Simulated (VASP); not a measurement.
# C (P6_3/mmc) in VASP: notebook

Runs on C. Level: PBE+D3(BJ). Tasks: single point.

Program: VASP 6.6.1. These are calculated values, not measurements. Logs are shortened: lines on timing, memory, paths and dates and some standing lists are left out, and cuts for length are marked.

## Step 1: The cell of the first run

Symmetry: P6_3/mmc, No. 194, hexagonal system. Conventional cell: a = 2.470 Å, b = 2.470 Å, c = 7.789 Å, α = 90.00°, β = 90.00°, γ = 120.00°. C (site symmetry -6m2) has 3 C at 1.43 Å within 1.9 Å. C (site symmetry -6m2) has 3 C at 1.43 Å within 1.9 Å.

## Step 2: Single point, PBE+D3(BJ)

INCAR reads:

```
  PREC = Accurate
  ENCUT = 600
  EDIFF = 1E-6
  ISMEAR = 0
  SIGMA = 0.05
  LREAL = F
  LASPH = T
  NELM = 120
  ALGO = Normal
  ISIF = 2
  LWAVE = F
  LCHARG = T
  GGA = PE
  IVDW = 12
  LELF = T
  LVHAR = T
  NBANDS = 16
  GGA_COMPAT = F
```

KPOINTS reads:

```
regular mesh
0
Gamma
  18 18 6
```

POSCAR reads:

```
C
1.0
    2.4695912616      0.0000000000      0.0000000000
   -1.2347956308      2.1387287695      0.0000000000
    0.0000000000      0.0000000000      7.7885453245
C
4
Direct
    0.0000000000      0.0000000000      0.2500000000
    0.0000000000      0.0000000000      0.7500000000
    0.3333333333      0.6666666667      0.2500000000
    0.6666666667      0.3333333333      0.7500000000
```

Potentials or basis: VASP PAW PBE potentials, release 64 (C).

Run with:

```bash
$ cat potpaw_PBE.64/C/POTCAR > POTCAR
$ mpirun -np 1 vasp_std > vasp.out
```

OUTCAR:

```text
PREC = Accurate
   ENCUT = 600
   EDIFF = 1E-6
   ISMEAR = 0
   LREAL = F
   LASPH = T
   NELM = 120
   ISIF = 2
   GGA = PE
   IVDW = 12
 IVDW          = 12

 ion  position               nearest neighbor table
   1  0.000  0.000  0.250-   3 1.43   3 1.43   3 1.43
   2  0.000  0.000  0.750-   4 1.43   4 1.43   4 1.43
   3  0.333  0.667  0.250-   1 1.43   1 1.43   1 1.43
   4  0.667  0.333  0.750-   2 1.43   2 1.43   2 1.43

  LATTYP: Found a hexagonal cell.
 ALAT       =     2.4695912616
 C/A-ratio  =     3.1537791073

  Lattice vectors:

 A1 = (   2.4695912616,   0.0000000000,   0.0000000000)
 A2 = (  -1.2347956308,   2.1387287695,   0.0000000000)
 A3 = (   0.0000000000,   0.0000000000,   7.7885453245)

Analysis of symmetry for initial positions (statically):
=====================================================================
 Subroutine PRICEL returns:
 Original cell was already a primitive cell.

 Routine SETGRP: Setting up the symmetry group for a
 hexagonal supercell.

 Subroutine GETGRP returns: Found 24 space group operations
 (whereof 12 operations were pure point group operations)
 out of a pool of 24 trial point group operations.

The static configuration has the point symmetry D_3d.
 The point group associated with its full space group is D_6h.

Analysis of symmetry for dynamics (positions and initial velocities):
=====================================================================
 Subroutine PRICEL returns:
 Original cell was already a primitive cell.

 Routine SETGRP: Setting up the symmetry group for a
 hexagonal supercell.

 Subroutine GETGRP returns: Found 24 space group operations
 (whereof 12 operations were pure point group operations)
 out of a pool of 24 trial point group operations.

The dynamic configuration has the point symmetry D_3d.
 The point group associated with its full space group is D_6h.

 Subroutine INISYM returns: Found 24 space group operations
 (whereof 12 operations are pure point group operations),
 and found     1 'primitive' translations

----------------------------------------------------------------------------------------

                                     Primitive cell

  volume of cell :      41.1374

  direct lattice vectors                    reciprocal lattice vectors
     2.469591262  0.000000000  0.000000000     0.404925307  0.233783735  0.000000000
    -1.234795631  2.138728770  0.000000000     0.000000000  0.467567470  0.000000000
     0.000000000  0.000000000  7.788545325     0.000000000  0.000000000  0.128393681

  length of vectors
     2.469591262  2.469591262  7.788545325     0.467567470  0.467567470  0.128393681

  position of ions in fractional coordinates (direct lattice)
     0.000000000  0.000000000  0.250000000
     0.000000000  0.000000000  0.750000000
     0.333333333  0.666666667  0.250000000
     0.666666667  0.333333333  0.750000000

  ion indices of the primitive-cell ions
   primitive index   ion index
                 1           1
                 2           2
                 3           3
                 4           4

----------------------------------------------------------------------------------------

 KPOINTS: regular mesh

Automatic generation of k-mesh.
 Grid dimensions read from file:
 generate k-points for:   18   18    6

 Generating k-lattice:

  Cartesian coordinates                     Fractional coordinates (reciprocal lattice)
     0.022495850  0.012987985  0.000000000     0.055555556  0.000000000  0.000000000
     0.000000000  0.025975971  0.000000000     0.000000000  0.055555556  0.000000000
     0.000000000  0.000000000  0.021398947     0.000000000  0.000000000  0.166666667

  Length of vectors
     0.025975971  0.025975971  0.021398947

  Shift w.r.t. Gamma in fractional coordinates (k-lattice)
     0.000000000  0.000000000  0.000000000

 Subroutine IBZKPT returns following result:
 ===========================================

 Found    148 irreducible k-points:

 Following reciprocal coordinates:
            Coordinates               Weight
  0.000000  0.000000  0.000000      1.000000
  0.055556  0.000000  0.000000      6.000000
  0.111111  0.000000  0.000000      6.000000
  0.166667  0.000000  0.000000      6.000000
  0.222222  0.000000  0.000000      6.000000
  0.277778  0.000000  0.000000      6.000000
[... 16 lines left out ...]
  0.333333  0.111111  0.000000     12.000000
  0.388889  0.111111  0.000000     12.000000
 [... further k-points ...]
   k-points           NKPTS =    148   k-points in BZ     NKDIM =    148   number of bands    NBANDS=     16
   number of dos      NEDOS =    301   number of ions     NIONS =      4
   total plane-waves  NPLWV =  25600
   dimension x,y,z NGX =    20 NGY =   20 NGZ =   64
   dimension x,y,z NGXF=    40 NGYF=   40 NGZF=  128
   ions per type =               4
   NGX,Y,Z   is equivalent  to a cutoff of  13.46, 13.46, 13.66 a.u.
   NGXF,Y,Z  is equivalent  to a cutoff of  26.93, 26.93, 27.32 a.u.
 SYSTEM =  unknown system
   PREC   = accura    normal or accurate (medium, high low for compatibility)
   ISTART =      0    job   : 0-new  1-cont  2-samecut
   ICHARG =      2    charge: 1-file 2-atom 10-const
   ISPIN  =      1    spin polarized calculation?
   LNONCOLLINEAR =      F non collinear calculations
   LSORBIT =      F    spin-orbit coupling
   LASPH  =      T    aspherical Exc in radial PAW
   ENCUT  =  600.0 eV  44.10 Ry    6.64 a.u.   4.93  4.93 15.56*2*pi/ulx,y,z
   NELM   =    120;   NELMIN=  2; NELMDL= -5     # of ELM steps
   EDIFF  = 0.1E-05   stopping-criterion for ELM
   LREAL  =      F    real-space projection
   EDIFFG = 0.1E-04   stopping-criterion for IOM
   NSW    =      0    number of steps for IOM
   IBRION =     -1    ionic relax: 0-MD 1-quasi-New 2-CG
   NFREE  =      0    steps in history (QN), initial steepest desc. (CG)
   ISIF   =      2    stress and relaxation
   ISYM   =      2    0-nonsym 1-usesym 2-fastsym
   POTIM  = 0.5000    time-step for ionic-motion
   TEBEG  =    0.0;   TEEND  =   0.0 temperature during run
   PSTRESS=    0.0 pullay stress
   NELECT =      16.0000    total number of electrons
   NUPDOWN=      -1.0000    fix difference up-down
   EMIN   =  10.00;   EMAX   =-10.00  energy-range for DOS
   EFERMI =   0.00;   METHOD = LEGACY
   ISMEAR =     0;   SIGMA  =   0.05  broadening in eV -4-tet -1-fermi 0-gaus
   EFERMI_NEDOS =   21; number of points for ismear=-14 and -15
   IALGO  =     38    algorithm
   IMIX   =      4    mixing-type and parameters
     AMIX     =   0.40;   BMIX     =  1.00
     AMIX_MAG =   1.60;   BMIX_MAG =  1.00
  volume/ion in A,a.u.               =      10.28        69.40
  Fermi-wavevector in a.u.,A,eV,Ry     =   1.195003  2.258229 19.429568  1.428033
  Thomas-Fermi vector in A             =   2.330979
   LORBIT       =      0    0 simple, 1 ext, 2 COOP (PROOUT), +10 PAW based schemes
   GGA     = PE    functional components
   LHFCALC =     F    Hartree Fock is set to
   AEXX    =    0.0000 exact exchange contribution
   IVDW    =    12    specifies the selected vdW correction
   LEPSILON=     F    determine dielectric tensor
   LRPA    =     F    only Hartree local field effects (RPA)
 non-spin polarized calculation
 Gauss-broadening in eV      SIGMA  =   0.05
  energy-cutoff  :      600.00
  volume of cell :       41.14
 maximum number of plane-waves:      1404
 NGX is ok and might be reduce to    20

 number of electron      16.0000001 magnetization

 Free energy of the ion-electron system (eV)
  ---------------------------------------------------
  ext. energy  EPLUGINS =         0.00000000
  ---------------------------------------------------
  free energy    TOTEN  =       -36.90857513 eV

  energy without entropy =      -36.90816914  energy(sigma->0) =      -36.90837213

 E-fermi :   3.4313     XC(G=0):  -9.2994

 val. band max:        3.4303003595   @ k =   0.3333   0.3333   0.1667
 cond. band min:       3.4327840053   @ k =   0.3333   0.3333   0.3333
 fundamental gap:      0.0024836458
 Fermi energy:         3.4313163455

 k-point     1 :       0.0000    0.0000    0.0000
  band No.  band energies     occupation
      1     -16.0906      2.00000
      2     -16.0051      2.00000
      3      -4.5646      2.00000
      4      -3.7034      2.00000
      5       0.3906      2.00000
      6       0.3906      2.00000
[... 8 lines left out ...]
     15      14.7782      0.00000
     16      14.8359      0.00000

 k-point     2 :       0.0556    0.0000    0.0000
  band No.  band energies     occupation
      1     -16.0176      2.00000
      2     -15.9325      2.00000
      3      -4.4763      2.00000
      4      -3.6183      2.00000
      5       0.0925      2.00000
      6       0.0977      2.00000
[... 8 lines left out ...]
     15      14.5221      0.00000
     16      14.5866      0.00000

 k-point     3 :       0.1111    0.0000    0.0000
  band No.  band energies     occupation
      1     -15.7990      2.00000
      2     -15.7152      2.00000
      3      -4.2127      2.00000
      4      -3.3639      2.00000
      5      -0.7257      2.00000
      6      -0.7166      2.00000
[... 8 lines left out ...]
     15      13.7925      0.00000
     16      13.8807      0.00000

 k-point     4 :       0.1667    0.0000    0.0000
  band No.  band energies     occupation
      1     -15.4358      2.00000
      2     -15.3544      2.00000
      3      -3.7767      2.00000
      4      -2.9438      2.00000
      5      -1.9002      2.00000
      6      -1.8857      2.00000
[... 8 lines left out ...]
     15      14.2358      0.00000
     16      14.2479      0.00000
[... 324 lines left out ...]
 k-point    22 :       0.2778    0.1111    0.0000
  band No.  band energies     occupation
      1     -13.2959      2.00000
      2     -13.2270      2.00000
      3      -6.1129      2.00000
      4      -6.0821      2.00000
      5      -3.2069      2.00000
      6      -3.1914      2.00000
[... 8 lines left out ...]
     15      17.0474      0.00000
     16      17.6222      0.00000

 k-point    23 :       0.3333    0.1111    0.0000
  band No.  band energies     occupation
      1     -12.3972      2.00000
      2     -12.3339      2.00000
      3      -7.4852      2.00000
      4      -7.4478      2.00000
      5      -3.5761      2.00000
      6      -3.5590      2.00000
[... 8 lines left out ...]
     15      17.1139      0.00000
     16      17.8293      0.00000

 k-point    24 :       0.3889    0.1111    0.0000
  band No.  band energies     occupation
      1     -11.4068      2.00000
      2     -11.3511      2.00000
      3      -8.7719      2.00000
      4      -8.7300      2.00000
      5      -3.7998      2.00000
      6      -3.7821      2.00000
[... 8 lines left out ...]
     15      15.9604      0.00000
     16      17.0959      0.00000

 [... further k-points ...]

------------------------ aborting loop because EDIFF is reached ----------------------------------------

 Edisp (eV)   -0.52392

 E8    (eV) :    -0.1462

  FORCE on cell =-STRESS in cart. coord.  units (eV):
  Direction    XX          YY          ZZ          XY          YZ          ZX
  --------------------------------------------------------------------------------------
  -------------------------------------------------------------------------------------
  Total      -0.43251    -0.43251    -0.54843     0.00000     0.00000     0.00000
  in kB     -16.84514   -16.84514   -21.35975     0.00000     0.00000     0.00000
  external pressure =      -18.35 kB  Pullay stress =        0.00 kB

 VOLUME and BASIS-vectors are now :
 -----------------------------------------------------------------------------
  energy-cutoff  :      600.00
  volume of cell :       41.14
      direct lattice vectors                 reciprocal lattice vectors
     2.469591262  0.000000000  0.000000000     0.404925307  0.233783735  0.000000000
    -1.234795631  2.138728770  0.000000000     0.000000000  0.467567470  0.000000000
     0.000000000  0.000000000  7.788545325     0.000000000  0.000000000  0.128393681

 POSITION                                       TOTAL-FORCE (eV/Angst)
 -----------------------------------------------------------------------------------
      0.00000      0.00000      1.94714        -0.000000      0.000000      0.000000
      0.00000      0.00000      5.84141         0.000000     -0.000000      0.000000
     -0.00000      1.42582      1.94714        -0.000000      0.000000      0.000000
      1.23480      0.71291      5.84141         0.000000     -0.000000     -0.000000
 -----------------------------------------------------------------------------------
    total drift:                                0.000000      0.000000      0.000000

  FREE ENERGIE OF THE ION-ELECTRON SYSTEM (eV)
  ---------------------------------------------------
  free  energy   TOTEN  =       -37.4325001208 eV

  energy  without entropy=      -37.4320941283  energy(sigma->0) =      -37.43229712
```

It took 75 s on 1 thread of Intel Xeon 8481C, shared host; peak memory 0.23 GiB.

What came out:

```yaml
Free_energy: -37.4325 eV
Pressure: -1.8 GPa
Band_gap_on_the_k_mesh: zero (filled and empty bands overlap)
Dispersion_energy_per_atom: -0.131 eV
```

## Step 3: Single point, PBE+D3(BJ)

INCAR reads:

```
  ALGO = Normal
  EDIFF = 1E-6
  ENCUT = 600
  GGA = PE
  GGA_COMPAT = F
  ISIF = 2
  ISMEAR = -1
  IVDW = 12
  LASPH = T
  LCHARG = F
  LREAL = F
  LWAVE = F
  NBANDS = 46
  NELM = 120
  PREC = Accurate
  SIGMA = 0.05
```

KPOINTS reads:

```
k-points
0
Gamma
  6 6 4
```

POSCAR reads:

```
C
1.0
    4.9391825231      0.0000000000      0.0000000000
   -2.4695912616      4.2774575390      0.0000000000
    0.0000000000      0.0000000000      7.7885453245
C
16
Direct
    1.0000000000      1.0000000000      0.2500000000
    0.0000000000      1.0000000000      0.7500000000
    0.1666666667      0.3333333333      0.2500000000
    0.3333333333      0.1666666667      0.7500000000
    1.0000000000      0.5000000000      0.2500000000
    0.0000000000      0.5000000000      0.7500000000
    0.1666666667      0.8333333333      0.2500000000
    0.3333333333      0.6666666667      0.7500000000
    0.5000000000      1.0000000000      0.2500000000
    0.5000000000      1.0000000000      0.7500000000
    0.6666666667      0.3333333333      0.2500000000
    0.8333333333      0.1666666667      0.7500000000
    0.5000000000      0.5000000000      0.2500000000
    0.5000000000      0.5000000000      0.7500000000
    0.6666666667      0.8333333333      0.2500000000
    0.8333333333      0.6666666667      0.7500000000
```

Potentials or basis: VASP PAW PBE potentials, release 64 (C).

Run with:

```bash
$ cat potpaw_PBE.64/C/POTCAR > POTCAR
$ mpirun -np 1 vasp_std > vasp.out
```

Run time: 3.4 min. Hardware: 1 thread of Intel Xeon 8481C, shared host; peak memory 0.37 GiB.

The run converged. Its results:

| Quantity | Value |
| --- | --- |
| Free energy | -149.7050 eV |
| Pressure | -1.8 GPa |
| Band gap on the k mesh | zero (filled and empty bands overlap) |
| Dispersion energy per atom | -0.131 eV |

Stress tensor (GPa, compression positive):
```
-1.63  0.00  0.00
 0.00 -1.63  0.00
 0.00  0.00 -2.18
```

Levels at points of the mesh, in eV from the Fermi level:
```csv
k point,band 28,band 29,band 30,band 31,band 32,band 33,band 34,band 35,band 36,band 37
"(0.00, 0.00, 0.00)",-2.50,-2.50,-2.22,-2.22,-2.22,1.54,1.54,1.54,1.88,1.88
"(0.50, 0.00, 0.00)",-5.04,-3.02,-3.02,-2.41,-2.41,2.69,2.69,2.92,2.92,5.29
"(0.00, 0.00, 0.50)",-2.35,-2.35,-2.35,-2.35,-2.35,1.67,1.67,1.67,1.67,1.67
"(0.50, 0.00, 0.50)",-5.04,-2.73,-2.73,-2.73,-2.73,2.81,2.81,2.81,2.81,6.74
```
